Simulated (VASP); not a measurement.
Input of a VASP 6.6.1 run:

INCAR

```
PREC     = Accurate       # precision mode
ENCUT    = 750            # plane-wave cutoff, eV
EDIFF    = 1E-7           # SCF threshold, eV
ISMEAR   = -1             # smearing method
SIGMA    = 0.01           # smearing width, eV
LREAL    = False          # projectors in reciprocal space
LASPH    = True           # aspherical terms in the spheres
NELM     = 120            # most SCF steps
ALGO     = Normal         # electronic algorithm
ISIF     = 3              # what is computed and relaxed
LWAVE    = False          # write WAVECAR
LCHARG   = False          # write CHGCAR
GGA      = PE             # functional
IBRION   = 2              # ionic algorithm
NSW      = 60             # ionic steps
EDIFFG   = -0.01          # ionic threshold
GGA_COMPAT= False        
NELMIN   = 4
```

Contents of KPOINTS:

```
regular mesh
0
Gamma
  5 5 5
```

POSCAR

```
LiSb3
1.0
    5.1100000000      0.0000000000      0.0000000000
    0.0000000000      5.1100000000      0.0000000000
    0.0000000000      0.0000000000      5.1100000000
Li Sb
1 3
Direct
    0.0000000000      0.0000000000      0.0000000000
    0.5000000000      0.0000000000      0.0000000000
    0.0000000000      0.0000000000      0.5000000000
    0.0000000000      0.5000000000      0.0000000000
```

Potentials or basis: VASP PAW PBE potentials, release 64 (Li_sv, Sb).

The run is started by

```sh
$ cat potpaw_PBE.64/Li_sv/POTCAR potpaw_PBE.64/Sb/POTCAR > POTCAR
$ mpirun -np 1 vasp_std > vasp.out
```

**Question.** Predict the relaxed cell.

**Answer.** a = 5.009 Å, b = 5.009 Å, c = 5.009 Å, α = 90.00°, β = 90.00°, γ = 90.00°.

**Question.** Predict the space group after relaxing (to 0.1 Å).

**Answer.** Pm-3m (No. 221).

**Question.** Predict the relaxed volume.

**Answer.** 31.42 Å³/atom.

**Question.** What does it give for the band gap on the k mesh?

**Answer.** Zero (bands 9 and 10 overlap by 2.09 eV).

Final structure:
```yaml
crystal:
  lattice:
    - [5.00922, 0.00000, 0.00000]
    - [0.00000, 5.00922, 0.00000]
    - [0.00000, 0.00000, 5.00922]
  atoms:
    - { symbol: Li, position: [0.00000, 0.00000, 0.00000] }
    - { symbol: Sb, position: [0.50000, 0.00000, 0.00000] }
    - { symbol: Sb, position: [0.00000, 0.00000, 0.50000] }
    - { symbol: Sb, position: [0.00000, 0.50000, 0.00000] }
```

Caveat: spin-orbit coupling is left out, which moves the levels of the heavy elements.

Timing: the PBE cell relaxation behind this (4 atoms in its input) needed 1.8 min of wall time on one MPI rank of Intel Xeon 8481C. The host was shared with other jobs, which can slow a run.
